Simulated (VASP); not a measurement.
# InAs (Imm2) in VASP: notebook

InAs is run at these levels: PBEsol; tasks: single point.

All numbers are computed with VASP 6.6.1; they aren't measurements. Logs are shortened: lines on timing, memory, paths and dates and some standing lists are left out, and cuts for length are marked.

### Step 1. The cell of the first run

Symmetry: Imm2, No. 44, orthorhombic system. The conventional cell has a = 4.294 Å, b = 4.347 Å, c = 6.072 Å, α = 90.00°, β = 90.00°, γ = 90.00°. Within 3.5 Å of In (site symmetry mm2) lie 4 As at 2.64 Å. As (site symmetry mm2) has 4 In at 2.64 Å within 3.5 Å.

### Step 2. Single point, PBEsol (strained cell)

Input file INCAR:

```
  PREC = Accurate
  ENCUT = 500
  EDIFF = 1E-6
  ISMEAR = 0
  SIGMA = 0.1
  LREAL = False
  LASPH = True
  NELM = 120
  ALGO = Normal
  ISIF = 2
  LWAVE = False
  LCHARG = True
  GGA = PS
  LELF = True
  LVHAR = True
  NBANDS = 16
  GGA_COMPAT = False
```

Input file KPOINTS:

```
regular mesh
0
Gamma
  10 10 10
```

Input file POSCAR:

```
InAs
1.0
    0.0190230494      3.0551017414      3.0360786920
    3.0551017414      0.0190230494      3.0360786920
    3.0741247909      3.0741247909      0.0000000001
In As
1 1
Direct
    0.0010498926      0.0010498926     -0.0010498926
    0.2489501074      0.2489501074      0.2510498926
```

Potentials or basis: VASP PAW PBE potentials, release 64 (In_d, As).

Launch:

```sh
$ cat potpaw_PBE.64/In_d/POTCAR potpaw_PBE.64/As/POTCAR > POTCAR
$ mpirun -np 1 vasp_std > vasp.out
```

OUTCAR:

```text
PREC = Accurate
   ENCUT = 500
   EDIFF = 1E-6
   ISMEAR = 0
   LREAL = False
   LASPH = True
   NELM = 120
   ISIF = 2
   GGA = PS

 ion  position               nearest neighbor table
   1  0.001  0.001  0.999-   2 2.64   2 2.64   2 2.64   2 2.64
   2  0.249  0.249  0.251-   1 2.64   1 2.64   1 2.64   1 2.64

  LATTYP: Found a body centered orthorhombic cell.
 ALAT       =     4.2936636627
 B/A-ratio  =     1.0125313283
 C/A-ratio  =     1.4142135623

  Lattice vectors:

 A1 = (   3.0551017415,   0.0190230495,  -3.0360786919)
 A2 = (  -3.0551017414,  -0.0190230494,  -3.0360786920)
 A3 = (   0.0190230494,   3.0551017414,   3.0360786920)

Analysis of symmetry for initial positions (statically):
=====================================================================
 Subroutine PRICEL returns:
 Original cell was already a primitive cell.

 Routine SETGRP: Setting up the symmetry group for a
 body centered orthorhombic supercell.

 Subroutine GETGRP returns: Found  4 space group operations
 (whereof  4 operations were pure point group operations)
 out of a pool of  8 trial point group operations.

The static configuration has the point symmetry C_2v.

Analysis of symmetry for dynamics (positions and initial velocities):
=====================================================================
 Subroutine PRICEL returns:
 Original cell was already a primitive cell.

 Routine SETGRP: Setting up the symmetry group for a
 body centered orthorhombic supercell.

 Subroutine GETGRP returns: Found  4 space group operations
 (whereof  4 operations were pure point group operations)
 out of a pool of  8 trial point group operations.

The dynamic configuration has the point symmetry C_2v.

 Subroutine INISYM returns: Found  4 space group operations
 (whereof  4 operations are pure point group operations),
 and found     1 'primitive' translations

----------------------------------------------------------------------------------------

                                     Primitive cell

  volume of cell :      56.6732

  direct lattice vectors                    reciprocal lattice vectors
     0.019023049  3.055101741  3.036078692    -0.164686113  0.164686113  0.164686113
     3.055101741  0.019023049  3.036078692     0.164686113 -0.164686113  0.164686113
     3.074124791  3.074124791  0.000000000     0.162647919  0.162647919 -0.164686113

  length of vectors
[... 81 lines left out ...]
   NELM   =    120;   NELMIN=  2; NELMDL= -5     # of ELM steps
   EDIFF  = 0.1E-05   stopping-criterion for ELM
   LREAL  =      F    real-space projection
   EDIFFG = 0.1E-04   stopping-criterion for IOM
   NSW    =      0    number of steps for IOM
   IBRION =     -1    ionic relax: 0-MD 1-quasi-New 2-CG
   NFREE  =      0    steps in history (QN), initial steepest desc. (CG)
   ISIF   =      2    stress and relaxation
   ISYM   =      2    0-nonsym 1-usesym 2-fastsym
   POTIM  = 0.5000    time-step for ionic-motion
   TEBEG  =    0.0;   TEEND  =   0.0 temperature during run
   PSTRESS=    0.0 pullay stress
   NELECT =      18.0000    total number of electrons
   NUPDOWN=      -1.0000    fix difference up-down
   EMIN   =  10.00;   EMAX   =-10.00  energy-range for DOS
   EFERMI =   0.00;   METHOD = LEGACY
   ISMEAR =     0;   SIGMA  =   0.10  broadening in eV -4-tet -1-fermi 0-gaus
   EFERMI_NEDOS =   21; number of points for ismear=-14 and -15
   IALGO  =     38    algorithm
   IMIX   =      4    mixing-type and parameters
     AMIX     =   0.40;   BMIX     =  1.00
     AMIX_MAG =   1.60;   BMIX_MAG =  1.00
  volume/ion in A,a.u.               =      28.34       191.22
  Fermi-wavevector in a.u.,A,eV,Ry     =   1.116966  2.110759 16.974796  1.247612
  Thomas-Fermi vector in A             =   2.253584
   LORBIT       =      0    0 simple, 1 ext, 2 COOP (PROOUT), +10 PAW based schemes
   GGA     = PS    functional components
   LHFCALC =     F    Hartree Fock is set to
   AEXX    =    0.0000 exact exchange contribution
   IVDW    =     0    specifies the selected vdW correction
   LEPSILON=     F    determine dielectric tensor
   LRPA    =     F    only Hartree local field effects (RPA)
 non-spin polarized calculation
 Gauss-broadening in eV      SIGMA  =   0.10
  energy-cutoff  :      500.00
  volume of cell :       56.67
 maximum number of plane-waves:      1460
   NGX = 15   NGY = 15   NGZ = 15

 number of electron      17.9999995 magnetization

 Free energy of the ion-electron system (eV)
  ---------------------------------------------------
  ext. energy  EPLUGINS =         0.00000000
  ---------------------------------------------------
  free energy    TOTEN  =        -8.48878368 eV

  energy without entropy =       -8.48858061  energy(sigma->0) =       -8.48868215

 E-fermi :   4.1755     XC(G=0):  -9.1763

 val. band max:        4.1550213472   @ k =   0.0000   0.0000   0.0000
 cond. band min:       4.8943144340   @ k =   0.5000   0.0000  -0.0000
 fundamental gap:      0.7392930868
 Fermi energy:         4.1755006073

 k-point     1 :       0.0000    0.0000    0.0000
  band No.  band energies     occupation
      1     -10.1592      2.00000
      2     -10.1586      2.00000
      3     -10.1568      2.00000
      4     -10.0408      2.00000
      5     -10.0399      2.00000
      6      -7.6068      2.00000
[... 433 lines left out ...]
      3     -10.0992      2.00000
      4     -10.0660      2.00000
      5     -10.0234      2.00000
      6      -6.1957      2.00000
[... 8 lines left out ...]
     15      15.0828      0.00000
     16      15.9468      0.00000

 [... further k-points ...]

------------------------ aborting loop because EDIFF is reached ----------------------------------------

  FORCE on cell =-STRESS in cart. coord.  units (eV):
  Direction    XX          YY          ZZ          XY          YZ          ZX
  --------------------------------------------------------------------------------------
  -------------------------------------------------------------------------------------
  Total       -0.0934466     -0.0934466     -0.0197831     -0.1542822     -0.0000000     -0.0000000
  in kB       -2.6417794     -2.6417794     -0.5592762     -4.3616315     -0.0000000     -0.0000000
  external PRESSURE =      -1.9476117 kB  Pullay stress =       0.0000000 kB

 VOLUME and BASIS-vectors are now :
 -----------------------------------------------------------------------------
  energy-cutoff  :      500.00
  volume of cell :       56.67
      direct lattice vectors                 reciprocal lattice vectors
     0.019023049  3.055101741  3.036078692    -0.164686113  0.164686113  0.164686113
     3.055101741  0.019023049  3.036078692     0.164686113 -0.164686113  0.164686113
     3.074124791  3.074124791  0.000000000     0.162647919  0.162647919 -0.164686113

 POSITION                                       TOTAL-FORCE (eV/Angst)
 -----------------------------------------------------------------------------------
      3.07412      3.07412      0.00638        -0.000000     -0.000000      0.000592
      1.53706      1.53706      1.51166         0.000000      0.000000     -0.000592
 -----------------------------------------------------------------------------------
    total drift:                                0.000000      0.000000      0.000324

  FREE ENERGIE OF THE ION-ELECTRON SYSTEM (eV)
  ---------------------------------------------------
  free  energy   TOTEN  =        -8.4887836843 eV

  energy  without entropy=       -8.4885806119  energy(sigma->0) =       -8.48868215
```

It took 3.7 min on 1 thread of Intel Xeon 8259CL, shared host; peak memory 0.26 GiB.

Results:

| Quantity | Value |
| --- | --- |
| Free energy | -8.4888 eV |
| Pressure | -0.2 GPa |
| Band gap on the k mesh | 0.01 eV |

Caveat: the cell differs from its parent crystal (strained cell); the smearing spreads over this small gap; semilocal functionals underestimate gaps, and a narrow one can read as zero; the PAW data sets were made with another functional, which shifts forces and pressure a little; spin-orbit coupling is left out, which moves the levels of the heavy elements.

### Step 3. Single point, PBEsol (strained cell)

Input file INCAR:

```
  ALGO = Normal
  EDIFF = 1E-6
  ENCUT = 500
  GGA = PS
  GGA_COMPAT = F
  ISIF = 2
  ISMEAR = 0
  LASPH = T
  LCHARG = T
  LELF = T
  LREAL = F
  LVHAR = T
  LWAVE = F
  NBANDS = 16
  NELM = 120
  PREC = Accurate
  SIGMA = 0.1
```

Input file KPOINTS:

```
k-points
0
Gamma
  10 10 10
```

Input file POSCAR:

```
InAs
1.0
    0.0182043497      3.0559204411      3.0331299031
    3.0559204411      0.0182043497      3.0331299031
    3.0741247909      3.0741247909      0.0000000001
In As
1 1
Direct
    0.0009878271      0.0009878271     -0.0009878271
    0.2490121729      0.2490121729      0.2509878271
```

Potentials or basis: VASP PAW PBE potentials, release 64 (In_d, As).

Launch:

```sh
$ cat potpaw_PBE.64/In_d/POTCAR potpaw_PBE.64/As/POTCAR > POTCAR
$ mpirun -np 1 vasp_std > vasp.out
```

It took 3.6 min on 1 thread of Intel Xeon 8259CL, shared host; peak memory 0.26 GiB.

Results (log left out):

| Quantity | Value |
| --- | --- |
| Free energy | -8.4888 eV |
| Pressure | -0.2 GPa |
| Band gap on the k mesh | zero (filled and empty bands touch) |

Forces in eV/Å, atoms in the order of the input:
```
In   0.000  0.000  0.002
As   0.000  0.000 -0.002
```

Stress tensor (GPa, compression positive):
```
-0.25 -0.42  0.00
-0.42 -0.25  0.00
 0.00  0.00  0.00
```

Levels at points of the mesh, in eV from the Fermi level:
```csv
k point,band 6,band 7,band 8,band 9,band 10,band 11,band 12,band 13
"(0.00, 0.00, 0.00)",-11.78,-0.46,-0.10,-0.03,-0.02,3.74,3.79,3.86
"(0.50, 0.00, 0.00)",-10.36,-5.73,-1.08,-0.99,0.72,4.50,4.56,6.62
"(0.50, 0.50, 0.00)",-9.84,-5.80,-2.40,-2.28,1.39,1.90,8.91,8.98
"(0.00, 0.00, 0.50)",-10.39,-5.76,-0.99,-0.98,0.82,4.57,4.60,6.65
"(0.50, 0.00, 0.50)",-9.86,-5.84,-2.30,-2.30,1.44,1.95,8.78,9.03
```

Caveat: the cell differs from its parent crystal (strained cell); semilocal functionals underestimate gaps, and a narrow one can read as zero; the PAW data sets were made with another functional, which shifts forces and pressure a little; spin-orbit coupling is left out, which moves the levels of the heavy elements.

### Step 4. Single point, PBEsol (strained cell)

Input file INCAR:

```
SYSTEM = InAs
ALGO = Normal ; EDIFF = 1E-6
ENCUT = 500 ; GGA = PS
GGA_COMPAT = .False. ; ISIF = 2
ISMEAR = 0 ; LASPH = .True.
LCHARG = .True. ; LELF = .True.
LREAL = .False. ; LVHAR = .True.
LWAVE = .False. ; NBANDS = 16
NELM = 120 ; PREC = Accurate
SIGMA = 0.1
```

Input file KPOINTS:

```
k-points
0
Gamma
  10 10 10
  0 0 0
```

Input file POSCAR:

```
InAs
1.0
    0.0154563206      3.0586684703      3.0263203887
    3.0586684703      0.0154563206      3.0263203887
    3.0741247909      3.0741247909      0.0000000000
In As
1 1
Direct
    0.0008583147      0.0008583147     -0.0008583147
    0.2491416853      0.2491416853      0.2508583147
```

Launch:

```sh
$ cat potpaw_PBE.64/In_d/POTCAR potpaw_PBE.64/As/POTCAR > POTCAR
$ mpirun -np 1 vasp_std > vasp.out
```

Wall time 3.5 min (1 thread of Intel Xeon 8259CL, shared host); peak memory 0.26 GiB.

The run converged. Its results:

| Item | Value |
| --- | --- |
| Free energy | -8.4889 eV |
| Pressure | -0.1 GPa |
| Band gap on the k mesh | 0.02 eV |

Stress tensor (GPa, compression positive):
```
-0.27 -0.35  0.00
-0.35 -0.27  0.00
 0.00  0.00  0.09
```

Levels at points of the mesh, in eV from the valence-band top:
```csv
k point,band 6,band 7,band 8,band 9,band 10,band 11,band 12,band 13
"(0.00, 0.00, 0.00)",-11.75,-0.42,-0.06,0.00,0.02,3.79,3.82,3.89
"(0.50, 0.00, 0.00)",-10.33,-5.70,-1.05,-0.95,0.76,4.53,4.61,6.66
"(0.50, 0.50, 0.00)",-9.80,-5.76,-2.37,-2.27,1.42,1.91,8.96,9.02
"(0.00, 0.00, 0.50)",-10.36,-5.72,-0.98,-0.94,0.85,4.59,4.64,6.68
"(0.50, 0.00, 0.50)",-9.83,-5.81,-2.26,-2.26,1.48,1.99,8.82,9.04
```

Caveat: the cell differs from its parent crystal (strained cell); the smearing spreads over this small gap; semilocal functionals underestimate gaps, and a narrow one can read as zero; the PAW data sets were made with another functional, which shifts forces and pressure a little; spin-orbit coupling is left out, which moves the levels of the heavy elements.

### Step 5. Single point, PBEsol

Input file INCAR:

```
PREC = Accurate
ENCUT = 500
EDIFF = 1E-6
ISMEAR = 0
SIGMA = 0.01
LREAL = False
LASPH = True
NELM = 120
ALGO = Normal
ISIF = 2
LWAVE = False
LCHARG = False
GGA = PS
NBANDS = 16
GGA_COMPAT = False
```

Input file KPOINTS:

```
regular mesh
0
Gamma
  10 10 10
```

POSCAR is that of step 4.

Potentials or basis: VASP PAW PBE potentials, release 64 (In_d, As).

Launch:

```sh
$ cat potpaw_PBE.64/In_d/POTCAR potpaw_PBE.64/As/POTCAR > POTCAR
$ mpirun -np 1 vasp_std > vasp.out
```

OUTCAR:

```text
PREC = Accurate
   ENCUT = 500
   EDIFF = 1E-6
   ISMEAR = 0
   LREAL = False
   LASPH = True
   NELM = 120
   ISIF = 2
   GGA = PS

 ion  position               nearest neighbor table
   1  0.001  0.001  0.999-   2 2.64   2 2.64   2 2.64   2 2.64
   2  0.249  0.249  0.251-   1 2.64   1 2.64   1 2.64   1 2.64

  LATTYP: Found a body centered orthorhombic cell.
 ALAT       =     4.3037518953
 B/A-ratio  =     1.0101578989
 C/A-ratio  =     1.4063637786

  Lattice vectors:

 A1 = (   3.0586684703,   0.0154563206,  -3.0263203887)
 A2 = (  -3.0586684703,  -0.0154563206,  -3.0263203887)
 A3 = (   0.0154563206,   3.0586684703,   3.0263203887)

Analysis of symmetry for initial positions (statically):
=====================================================================
 Subroutine PRICEL returns:
 Original cell was already a primitive cell.

 Routine SETGRP: Setting up the symmetry group for a
 body centered orthorhombic supercell.

 Subroutine GETGRP returns: Found  4 space group operations
 (whereof  4 operations were pure point group operations)
 out of a pool of  8 trial point group operations.
[... 160 lines left out ...]

  energy without entropy =       -8.48873897  energy(sigma->0) =       -8.48874180

 E-fermi :   4.1574     XC(G=0):  -9.1801

 val. band max:        4.1490732250   @ k =   0.0000   0.0000   0.0000
 cond. band min:       4.1656899752   @ k =   0.0000   0.0000   0.0000
 fundamental gap:      0.0166167502
 Fermi energy:         4.1573815997

 k-point     1 :       0.0000    0.0000    0.0000
  band No.  band energies     occupation
      1     -10.1526      2.00000
      2     -10.1522      2.00000
      3     -10.1490      2.00000
      4     -10.0339      2.00000
      5     -10.0325      2.00000
      6      -7.6036      2.00000
[... 433 lines left out ...]
      3     -10.0927      2.00000
      4     -10.0596      2.00000
      5     -10.0156      2.00000
      6      -6.1846      2.00000
[... 8 lines left out ...]
     15      15.0827      0.00000
     16      15.9692      0.00000

 [... further k-points ...]

------------------------ aborting loop because EDIFF is reached ----------------------------------------

  FORCE on cell =-STRESS in cart. coord.  units (eV):
  Direction    XX          YY          ZZ          XY          YZ          ZX
  --------------------------------------------------------------------------------------
  -------------------------------------------------------------------------------------
  Total       -0.0921133     -0.0921133      0.0272103     -0.1252460      0.0000000      0.0000000
  in kB       -2.6063580     -2.6063580      0.7699186     -3.5438548      0.0000000      0.0000000
  external PRESSURE =      -1.4809325 kB  Pullay stress =       0.0000000 kB

 VOLUME and BASIS-vectors are now :
 -----------------------------------------------------------------------------
  energy-cutoff  :      500.00
  volume of cell :       56.62
      direct lattice vectors                 reciprocal lattice vectors
     0.015456321  3.058668470  3.026320389    -0.164300080  0.164300080  0.165217140
     3.058668470  0.015456321  3.026320389     0.164300080 -0.164300080  0.165217140
     3.074124791  3.074124791  0.000000000     0.162647919  0.162647919 -0.165217140

 POSITION                                       TOTAL-FORCE (eV/Angst)
 -----------------------------------------------------------------------------------
      3.07412      3.07412      0.00520        -0.000000     -0.000000     -0.000383
      1.53706      1.53706      1.50797         0.000000      0.000000      0.000383
 -----------------------------------------------------------------------------------
    total drift:                               -0.000000     -0.000000      0.000283

  FREE ENERGIE OF THE ION-ELECTRON SYSTEM (eV)
  ---------------------------------------------------
  free  energy   TOTEN  =        -8.4887446273 eV

  energy  without entropy=       -8.4887389693  energy(sigma->0) =       -8.48874180
```

OSZICAR:

```text
N       E                     dE             d eps       ncg     rms          rms(c)
DAV:   1     0.110447844885E+03    0.11045E+03   -0.80981E+03  5480   0.117E+03
DAV:   2    -0.125718058736E+01   -0.11171E+03   -0.10697E+03  6040   0.288E+02
DAV:   3    -0.858952703702E+01   -0.73323E+01   -0.72986E+01  7088   0.735E+01
DAV:   4    -0.877007315004E+01   -0.18055E+00   -0.18051E+00  6832   0.128E+01
DAV:   5    -0.877831665527E+01   -0.82435E-02   -0.82434E-02  8144   0.233E+00    0.429E+00
DAV:   6    -0.852012135924E+01    0.25820E+00   -0.38093E-01  8632   0.110E+01    0.235E+00
DAV:   7    -0.848991147562E+01    0.30210E-01   -0.10231E-01  7496   0.311E+00    0.674E-01
DAV:   8    -0.848841163473E+01    0.14998E-02   -0.12336E-02  6912   0.125E+00    0.190E-01
DAV:   9    -0.848865539049E+01   -0.24376E-03   -0.85541E-04  6824   0.256E-01    0.106E-01
DAV:  10    -0.848872575694E+01   -0.70366E-04   -0.11994E-04  8352   0.153E-01    0.633E-02
DAV:  11    -0.848874479081E+01   -0.19034E-04   -0.48447E-05  6320   0.939E-02    0.428E-02
DAV:  12    -0.848874462729E+01    0.16352E-06   -0.44698E-06  6120   0.210E-02
   1 F= -.84887446E+01 E0= -.84887418E+01  d E =-.565803E-05
```

Run time: 3.1 min. Hardware: 1 thread of Intel Xeon 8259CL, shared host; peak memory 0.26 GiB.

What came out:

| Property | Result |
| --- | --- |
| Free energy | -8.4887 eV |
| Pressure | -0.1 GPa |
| Band gap on the k mesh | 0.02 eV |

Stress tensor (GPa, compression positive):
```
-0.26 -0.35  0.00
-0.35 -0.26  0.00
 0.00  0.00  0.08
```

Caveat: semilocal functionals underestimate gaps, and a narrow one can read as zero; the PAW data sets were made with another functional, which shifts forces and pressure a little; spin-orbit coupling is left out, which moves the levels of the heavy elements.

### Step 6. Summary

```csv
cell,smearing,gap on the mesh (eV),pressure (GPa)
"a = 4.307, b = 4.307, c = 4.347 Å, angles 59.7, 59.7, 59.8°, 2 atoms, atomic positions A",gaussian 0.1 eV,0.01,-0.2
"a = 4.306, b = 4.306, c = 4.347 Å, angles 59.7, 59.7, 59.9°, 2 atoms, atomic positions B",gaussian 0.1 eV,none,-0.2
"a = 4.303, b = 4.303, c = 4.347 Å, angles 59.7, 59.7, 60.0°, 2 atoms, atomic positions C",gaussian 0.1 eV,0.02,-0.1
"a = 4.303, b = 4.303, c = 4.347 Å, angles 59.7, 59.7, 60.0°, 2 atoms, atomic positions C",gaussian 0.01 eV,0.02,-0.1
```

Alike in all rows: task single point; level PBEsol; potentials or basis VASP PAW PBE potentials, release 64 (In_d, As); no spin polarisation; k mesh 10 × 10 × 10; cutoff (eV) 500.

Caveats: semilocal functionals underestimate gaps, and a narrow one can read as zero; the PAW data sets were made with another functional, which shifts forces and pressure a little; spin-orbit coupling is left out, which moves the levels of the heavy elements; the smearing spreads over this small gap (at least some runs).

Absolute energies hang on the potentials; compare differences alone.

The gap in the log of VASP goes by the Fermi energy; the results here count the filled bands.